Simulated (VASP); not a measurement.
# Pb (C2/m) in VASP: notebook

Pb is run at these levels: PBEsol, r2SCAN; tasks: single point.

All numbers are computed with VASP 6.6.1; they aren't measurements. Logs are shortened: lines on timing, memory, paths and dates and some standing lists are left out, and cuts for length are marked.

## (1) The cell of the first run

Symmetry: C2/m, No. 12, monoclinic system. Conventional cell: a = 6.036 Å, b = 3.477 Å, c = 6.409 Å, α = 90.00°, β = 109.14°, γ = 90.00°. Pb (site symmetry m) has 10 Pb at 3.31 to 3.48 Å within 4.4 Å.

## (2) Single point, PBEsol

Input file INCAR:

```
SYSTEM = Pb
PREC     = Accurate       ! precision mode
ENCUT    = 520            ! plane-wave cutoff, eV
EDIFF    = 1E-6           ! SCF threshold, eV
ISMEAR   = -1             ! smearing method
SIGMA    = 0.05           ! smearing width, eV
LREAL    = .FALSE.        ! projectors in reciprocal space
LASPH    = .TRUE.         ! aspherical terms in the spheres
NELM     = 80             ! most SCF steps
ALGO     = Fast           ! electronic algorithm
ISIF     = 2              ! what is computed and relaxed
LWAVE    = .FALSE.        ! write WAVECAR
LCHARG   = .FALSE.        ! write CHGCAR
GGA      = PS             ! functional
NBANDS   = 21             ! bands
```

Input file KPOINTS:

```
Automatic mesh
0
G
  9 9 5
  0 0 0
```

Input file POSCAR:

```
Pb
1.0
    3.0182128647     -1.7385724922      0.0000000000
    3.0182128647      1.7385724922      0.0000000000
   -2.1012644739      0.0000000000      6.0543160853
Pb
2
Direct
    0.9085084100      0.9085084100      0.7262922000
    0.0914915900      0.0914915900      0.2737078000
```

Potentials or basis: VASP PAW PBE potentials, release 64 (Pb_d).

Launch:

```sh
> cat potpaw_PBE.64/Pb_d/POTCAR > POTCAR
> mpirun -np 1 vasp_std > vasp.out
```

OUTCAR:

```text
SYSTEM = Pb
   PREC = Accurate
   ENCUT = 520
   EDIFF = 1E-6
   ISMEAR = -1
   LREAL = .FALSE.
   LASPH = .TRUE.
   NELM = 80
   ISIF = 2
   GGA = PS

 ion  position               nearest neighbor table
   1  0.909  0.909  0.726-   2 3.31   2 3.38   2 3.38   2 3.43
   2  0.091  0.091  0.274-   1 3.31   1 3.38   1 3.38   1 3.43

  LATTYP: Found a base centered monoclinic cell.
 ALAT       =     6.0364257294
 B/A-ratio  =     0.5760271293
 C/A-ratio  =     1.0616534713
 COS(beta)  =    -0.3278823751

  Lattice vectors:

 A1 = (   3.0182128647,  -1.7385724922,   0.0000000000)
 A2 = (   3.0182128647,   1.7385724922,   0.0000000000)
 A3 = (  -2.1012644739,   0.0000000000,   6.0543160853)

Analysis of symmetry for initial positions (statically):
=====================================================================
 Subroutine PRICEL returns:
 Original cell was already a primitive cell.

 Routine SETGRP: Setting up the symmetry group for a
 base centered monoclinic supercell.

 Subroutine GETGRP returns: Found  4 space group operations
 (whereof  4 operations were pure point group operations)
 out of a pool of  4 trial point group operations.

The static configuration has the point symmetry C_2h.

Analysis of symmetry for dynamics (positions and initial velocities):
=====================================================================
 Subroutine PRICEL returns:
 Original cell was already a primitive cell.

 Routine SETGRP: Setting up the symmetry group for a
 base centered monoclinic supercell.

 Subroutine GETGRP returns: Found  4 space group operations
 (whereof  4 operations were pure point group operations)
 out of a pool of  4 trial point group operations.

The dynamic configuration has the point symmetry C_2h.

 Subroutine INISYM returns: Found  4 space group operations
 (whereof  4 operations are pure point group operations),
 and found     1 'primitive' translations

----------------------------------------------------------------------------------------

                                     Primitive cell

  volume of cell :      63.5386

  direct lattice vectors                    reciprocal lattice vectors
     3.018212865 -1.738572492  0.000000000     0.165660947 -0.287592264  0.057495753
     3.018212865  1.738572492  0.000000000     0.165660947  0.287592264  0.057495753
    -2.101264474  0.000000000  6.054316085     0.000000000  0.000000000  0.165171422

  length of vectors
     3.483136978  3.483136978  6.408592330     0.336836194  0.336836194  0.165171422

  position of ions in fractional coordinates (direct lattice)
     0.908508410  0.908508410  0.726292200
     0.091491590  0.091491590  0.273707800

  ion indices of the primitive-cell ions
   primitive index   ion index
                 1           1
                 2           2

----------------------------------------------------------------------------------------

 KPOINTS: Automatic mesh

Automatic generation of k-mesh.
 Grid dimensions read from file:
 generate k-points for:    9    9    5

 Generating k-lattice:

  Cartesian coordinates                     Fractional coordinates (reciprocal lattice)
     0.018406772 -0.031954696  0.006388417     0.111111111 -0.000000000  0.000000000
     0.018406772  0.031954696  0.006388417    -0.000000000  0.111111111  0.000000000
     0.000000000  0.000000000  0.033034284     0.000000000  0.000000000  0.200000000

  Length of vectors
     0.037426244  0.037426244  0.033034284

  Shift w.r.t. Gamma in fractional coordinates (k-lattice)
     0.000000000  0.000000000  0.000000000

 Subroutine IBZKPT returns following result:
 ===========================================

 Found    115 irreducible k-points:

 Following reciprocal coordinates:
            Coordinates               Weight
  0.000000  0.000000  0.000000      1.000000
  0.111111 -0.000000  0.000000      4.000000
  0.222222  0.000000  0.000000      4.000000
  0.333333  0.000000 -0.000000      4.000000
  0.444444  0.000000  0.000000      4.000000
  0.111111  0.111111  0.000000      2.000000
[... 16 lines left out ...]
 -0.333333  0.333333  0.000000      2.000000
  0.444444  0.444444  0.000000      2.000000
 [... further k-points ...]
   k-points           NKPTS =    115   k-points in BZ     NKDIM =    115   number of bands    NBANDS=     21
   number of dos      NEDOS =    301   number of ions     NIONS =      2
   total plane-waves  NPLWV =  37632
   dimension x,y,z NGX =    28 NGY =   28 NGZ =   48
   dimension x,y,z NGXF=    56 NGYF=   56 NGZF=   96
   ions per type =               2
   NGX,Y,Z   is equivalent  to a cutoff of  13.36, 13.36, 12.45 a.u.
   NGXF,Y,Z  is equivalent  to a cutoff of  26.73, 26.73, 24.90 a.u.
 SYSTEM =  Pb
   PREC   = accura    normal or accurate (medium, high low for compatibility)
   ISTART =      0    job   : 0-new  1-cont  2-samecut
   ICHARG =      2    charge: 1-file 2-atom 10-const
   ISPIN  =      1    spin polarized calculation?
   LNONCOLLINEAR =      F non collinear calculations
   LSORBIT =      F    spin-orbit coupling
   LASPH  =      T    aspherical Exc in radial PAW
   ENCUT  =  520.0 eV  38.22 Ry    6.18 a.u.   6.48  6.48 11.92*2*pi/ulx,y,z
   NELM   =     80;   NELMIN=  2; NELMDL= -5     # of ELM steps
   EDIFF  = 0.1E-05   stopping-criterion for ELM
   LREAL  =      F    real-space projection
[... 7 lines left out ...]
   TEBEG  =    0.0;   TEEND  =   0.0 temperature during run
   PSTRESS=    0.0 pullay stress
   NELECT =      28.0000    total number of electrons
   NUPDOWN=      -1.0000    fix difference up-down
   EMIN   =  10.00;   EMAX   =-10.00  energy-range for DOS
   EFERMI =   0.00;   METHOD = LEGACY
   ISMEAR =    -1;   SIGMA  =   0.05  broadening in eV -4-tet -1-fermi 0-gaus
   EFERMI_NEDOS =   21; number of points for ismear=-14 and -15
   IALGO  =     68    algorithm
   IMIX   =      4    mixing-type and parameters
     AMIX     =   0.40;   BMIX     =  1.00
     AMIX_MAG =   1.60;   BMIX_MAG =  1.00
  volume/ion in A,a.u.               =      31.77       214.39
  Fermi-wavevector in a.u.,A,eV,Ry     =   1.245800  2.354220 21.116475  1.552017
  Thomas-Fermi vector in A             =   2.380006
   LORBIT       =      0    0 simple, 1 ext, 2 COOP (PROOUT), +10 PAW based schemes
   GGA     = PS    functional components
   LHFCALC =     F    Hartree Fock is set to
   AEXX    =    0.0000 exact exchange contribution
   IVDW    =     0    specifies the selected vdW correction
   LEPSILON=     F    determine dielectric tensor
   LRPA    =     F    only Hartree local field effects (RPA)
 non-spin polarized calculation
 RMM-DIIS sequential band-by-band and
  energy-cutoff  :      520.00
  volume of cell :       63.54
 maximum number of plane-waves:      1732
 NGX is ok and might be reduce to    28

 number of electron      27.9999998 magnetization

 Free energy of the ion-electron system (eV)
  ---------------------------------------------------
  ext. energy  EPLUGINS =         0.00000000
  ---------------------------------------------------
  free energy    TOTEN  =        -7.87155806 eV

  energy without entropy =       -7.86371512  energy(sigma->0) =       -7.86763659

 E-fermi :   6.5136     XC(G=0): -10.0748

 val. band max:        6.5117715207   @ k =   0.3333   0.2222   0.0000
 cond. band min:       6.5532635098   @ k =  -0.3333  -0.4444   0.4000
 fundamental gap:      0.0414919891
 Fermi energy:         6.5135999486

 k-point     1 :       0.0000    0.0000    0.0000
  band No.  band energies     occupation
      1     -10.5206      2.00000
      2     -10.3941      2.00000
      3     -10.3940      2.00000
      4     -10.3910      2.00000
      5     -10.3898      2.00000
      6     -10.3779      2.00000
[... 13 lines left out ...]
     20      15.9638      0.00000
     21      16.5982      0.00000

 k-point     2 :       0.1111   -0.0000    0.0000
  band No.  band energies     occupation
      1     -10.5092      2.00000
      2     -10.4111      2.00000
      3     -10.3982      2.00000
      4     -10.3677      2.00000
      5     -10.3637      2.00000
      6     -10.3428      2.00000
[... 13 lines left out ...]
     20      15.9357      0.00000
     21      16.8753      0.00000

 k-point     3 :       0.2222    0.0000    0.0000
  band No.  band energies     occupation
      1     -10.4895      2.00000
      2     -10.4407      2.00000
      3     -10.4187      2.00000
      4     -10.3502      2.00000
      5     -10.3191      2.00000
      6     -10.2936      2.00000
[... 13 lines left out ...]
     20      14.8755      0.00000
     21      16.0628      0.00000

 k-point     4 :       0.3333    0.0000   -0.0000
  band No.  band energies     occupation
      1     -10.5028      2.00000
      2     -10.4625      2.00000
      3     -10.4375      2.00000
      4     -10.4052      2.00000
      5     -10.3158      2.00000
      6     -10.2281      2.00000
[... 13 lines left out ...]
     20      14.2277      0.00000
     21      14.9253      0.00000

 k-point     5 :       0.4444    0.0000    0.0000
  band No.  band energies     occupation
      1     -10.5259      2.00000
      2     -10.4835      2.00000
      3     -10.4616      2.00000
      4     -10.4170      2.00000
      5     -10.3236      2.00000
      6     -10.2185      2.00000
[... 13 lines left out ...]
     20      13.9514      0.00000
     21      14.8702      0.00000

 k-point     6 :       0.1111    0.1111    0.0000
  band No.  band energies     occupation
      1     -10.5124      2.00000
      2     -10.4109      2.00000
      3     -10.3964      2.00000
      4     -10.3694      2.00000
      5     -10.3594      2.00000
      6     -10.3451      2.00000
[... 13 lines left out ...]
     20      16.3108      0.00000
     21      17.0766      0.00000

 k-point     7 :       0.2222    0.1111    0.0000
  band No.  band energies     occupation
      1     -10.4965      2.00000
      2     -10.4209      2.00000
      3     -10.4042      2.00000
      4     -10.3464      2.00000
      5     -10.3396      2.00000
      6     -10.3081      2.00000
[... 13 lines left out ...]
     20      16.2148      0.00000
     21      16.7471      0.00000
[... 291 lines left out ...]
      1     -10.5545      2.00000
      2     -10.4314      2.00000
      3     -10.3970      2.00000
      4     -10.3713      2.00000
      5     -10.3579      2.00000
      6     -10.2576      2.00000
[... 13 lines left out ...]
     20      15.1416      0.00000
     21      15.5860      0.00000

 k-point    21 :       0.4444    0.3333    0.0000
  band No.  band energies     occupation
      1     -10.5419      2.00000
      2     -10.4224      2.00000
      3     -10.4099      2.00000
      4     -10.3806      2.00000
      5     -10.3656      2.00000
      6     -10.2472      2.00000
[... 13 lines left out ...]
     20      14.7564      0.00000
     21      14.8597      0.00000

 k-point    22 :      -0.4444    0.3333   -0.0000
  band No.  band energies     occupation
      1     -10.4917      2.00000
      2     -10.4414      2.00000
      3     -10.3890      2.00000
      4     -10.3651      2.00000
      5     -10.3248      2.00000
      6     -10.2492      2.00000
[... 13 lines left out ...]
     20      14.3592      0.00000
     21      16.1438      0.00000

 k-point    23 :      -0.3333    0.3333    0.0000
  band No.  band energies     occupation
      1     -10.4791      2.00000
      2     -10.4313      2.00000
      3     -10.3910      2.00000
      4     -10.2921      2.00000
      5     -10.2842      2.00000
      6     -10.2739      2.00000
[... 13 lines left out ...]
     20      14.8931      0.00000
     21      16.5906      0.00000

 k-point    24 :       0.4444    0.4444    0.0000
  band No.  band energies     occupation
      1     -10.5789      2.00000
      2     -10.4392      2.00000
      3     -10.4201      2.00000
      4     -10.3900      2.00000
      5     -10.3892      2.00000
      6     -10.2278      2.00000
[... 13 lines left out ...]
     20      13.7593      0.00000
     21      15.4292      0.00000

 [... further k-points ...]
[... 5 lines left out ...]
  --------------------------------------------------------------------------------------
  -------------------------------------------------------------------------------------
  Total       -0.4080287     -0.3948852     -0.4289750      0.0000000      0.0000000      0.0034121
  in kB      -10.2887706     -9.9573488    -10.8169502      0.0000000      0.0000000      0.0860378
  external PRESSURE =     -10.3543565 kB  Pullay stress =       0.0000000 kB

 VOLUME and BASIS-vectors are now :
 -----------------------------------------------------------------------------
  energy-cutoff  :      520.00
  volume of cell :       63.54
      direct lattice vectors                 reciprocal lattice vectors
     3.018212865 -1.738572492  0.000000000     0.165660947 -0.287592264  0.057495753
     3.018212865  1.738572492  0.000000000     0.165660947  0.287592264  0.057495753
    -2.101264474  0.000000000  6.054316085     0.000000000  0.000000000  0.165171422

 POSITION                                       TOTAL-FORCE (eV/Angst)
 -----------------------------------------------------------------------------------
      3.95801      0.00000      4.39720         0.028038      0.000000     -0.099156
     -0.02285      0.00000      1.65711        -0.028038      0.000000      0.099156
 -----------------------------------------------------------------------------------
    total drift:                                0.000000      0.000000     -0.000000

  FREE ENERGIE OF THE ION-ELECTRON SYSTEM (eV)
  ---------------------------------------------------
  free  energy   TOTEN  =        -7.8715580605 eV

  energy  without entropy=       -7.8637151242  energy(sigma->0) =       -7.86763659
```

It took 85 s on 1 thread of Intel Xeon Platinum 8488C (Sapphire Rapids), shared host; peak memory 0.26 GiB.

Results:

* Free energy: -7.8716 eV
* Pressure: -1.0 GPa
* Largest force: 0.103 eV/Å
* Band gap on the k mesh: zero (bands 14 and 15 overlap by 7.76 eV)

Forces in eV/Å, atoms in the order of the input:
```
Pb   0.028  0.000 -0.099
Pb  -0.028  0.000  0.099
```

Caveat: the PAW data sets were made with another functional, which shifts forces and pressure a little; spin-orbit coupling is left out, which moves the levels of the heavy elements.

## (3) Single point, PBEsol

This run uses another cell than the first one, of 33.07 Å³/atom.

Input file INCAR:

```
SYSTEM = Pb
PREC = Accurate ; ENCUT = 520
EDIFF = 1E-6 ; ISMEAR = -1
SIGMA = 0.05 ; LREAL = .FALSE.
LASPH = .TRUE. ; NELM = 60
ALGO = Fast ; ISIF = 2
LWAVE = .FALSE. ; LCHARG = .FALSE.
GGA = PS ; NBANDS = 21
```

Input file KPOINTS:

```
regular mesh
0
G
  9 9 5
  0 0 0
```

Input file POSCAR:

```
Pb
1.0
    3.0587306239     -1.7619118207      0.0000000000
    3.0587306239      1.7619118207      0.0000000000
   -2.1294727321      0.0000000000      6.1355917714
Pb
2
Direct
    0.9085084100      0.9085084100      0.7262922000
    0.0914915900      0.0914915900      0.2737078000
```

Potentials or basis: VASP PAW PBE potentials, release 64 (Pb_d).

Launch:

```sh
> cat potpaw_PBE.64/Pb_d/POTCAR > POTCAR
> mpirun -np 1 vasp_std > vasp.out
```

It took 86 s on 1 thread of Intel Xeon Platinum 8488C (Sapphire Rapids), shared host; peak memory 0.27 GiB.

It converged, with:

| Quantity | Value |
| --- | --- |
| Free energy | -7.8433 eV |
| Pressure | -2.5 GPa |
| Largest force | 0.169 eV/Å |
| Band gap on the k mesh | zero (bands 14 and 15 overlap by 7.46 eV) |

Forces in eV/Å, atoms in the order of the input:
```
Pb   0.026  0.000 -0.167
Pb  -0.026  0.000  0.167
```

Stress tensor (GPa, compression positive):
```
-2.45  0.00 -0.01
 0.00 -2.47  0.00
-0.01  0.00 -2.58
```

Levels at points of the mesh, in eV from the Fermi level:
| k point | band 10 | band 11 | band 12 | band 13 | band 14 | band 15 | band 16 | band 17 | band 18 | band 19 |
| --- | --- | --- | --- | --- | --- | --- | --- | --- | --- | --- |
| (0.00, 0.00, 0.00) | -16.71 | -11.32 | -8.34 | -3.87 | 6.12 | 6.31 | 6.36 | 6.42 | 6.53 | 9.09 |

Caveat: the PAW data sets were made with another functional, which shifts forces and pressure a little; spin-orbit coupling is left out, which moves the levels of the heavy elements.

## (4) Single point, r2SCAN

Input file POSCAR:

```
Pb
1.0
    3.0182128647     -1.7385724922      0.0000000000
    3.0182128647      1.7385724922      0.0000000000
   -2.1012644739      0.0000000000      6.0543160853
Pb
2
Direct
    0.9085084100      0.9085084100      0.7262922000
    0.0914915900      0.0914915900      0.2737078000
```

Input file INCAR.step1:

```
SYSTEM = Pb
PREC = Accurate ; ENCUT = 520
ISMEAR = -1 ; SIGMA = 0.05
LREAL = .False. ; LASPH = .True.
NELM = 60 ; NBANDS = 21
GGA = PE ; ALGO = Normal
EDIFF = 1E-4 ; LWAVE = .True.
LCHARG = .False.
```

Input file INCAR.step2:

```
SYSTEM = Pb
PREC = Accurate ; ENCUT = 520
EDIFF = 1E-6 ; ISMEAR = -1
SIGMA = 0.05 ; LREAL = .False.
LASPH = .True. ; NELM = 60
ALGO = Normal ; ISIF = 2
LWAVE = .False. ; LCHARG = .False.
METAGGA = R2SCAN ; LMIXTAU = .True.
NBANDS = 21 ; ISTART = 1
```

Input file KPOINTS:

```
regular mesh
0
Gamma
  9 9 5
  0 0 0
```

Launch:

```sh
> cat potpaw_PBE.64/Pb_d/POTCAR > POTCAR
> cp INCAR.step1 INCAR
> mpirun -np 1 vasp_std > vasp.out
> cp INCAR.step2 INCAR
> mpirun -np 1 vasp_std > vasp.out
```

Wall time 4.8 min (1 thread of Intel Xeon Platinum 8488C (Sapphire Rapids), shared host); peak memory 0.27 GiB.

The run converged. Its results:

* Free energy: -112.4738 eV
* Pressure: 0.5 GPa
* Largest force: 0.112 eV/Å
* Band gap on the k mesh: zero (bands 14 and 15 overlap by 8.13 eV)

Forces on the atoms (eV/Å):
```
Pb   0.027  0.000 -0.109
Pb  -0.027  0.000  0.109
```

Stress tensor (GPa, compression positive):
```
0.52 0.00 0.04
0.00 0.63 0.00
0.04 0.00 0.34
```

Levels at points of the mesh, in eV from the Fermi level:
| k point | band 12 | band 13 | band 14 | band 15 | band 16 | band 17 |
| --- | --- | --- | --- | --- | --- | --- |
| (0.00, 0.00, 0.00) | -8.76 | -4.22 | 6.68 | 6.87 | 6.93 | 6.97 |

Caveat: the PAW data sets were made with another functional, which shifts forces and pressure a little; spin-orbit coupling is left out, which moves the levels of the heavy elements.

## (5) The runs side by side

```tsv
level	cell	gap on the mesh (eV)	pressure (GPa)	largest force (eV/Å)
PBEsol	a = 3.483, b = 3.483, c = 6.409 Å, angles 106.5, 106.5, 59.9°, 2 atoms	none	-1.0	0.10
PBEsol	a = 3.530, b = 3.530, c = 6.495 Å, angles 106.5, 106.5, 59.9°, 2 atoms	none	-2.5	0.17
r2SCAN	a = 3.483, b = 3.483, c = 6.409 Å, angles 106.5, 106.5, 59.9°, 2 atoms	none	0.5	0.11
```

Alike in all rows: task single point; potentials or basis VASP PAW PBE potentials, release 64 (Pb_d); no spin polarisation; k mesh 9 × 9 × 5; cutoff (eV) 520; smearing fermi-dirac 0.05 eV.

Caveats: the PAW data sets were made with another functional, which shifts forces and pressure a little; spin-orbit coupling is left out, which moves the levels of the heavy elements.

Absolute energies hang on the potentials; compare differences alone.

The gap in the log of VASP goes by the Fermi energy; the results here count the filled bands.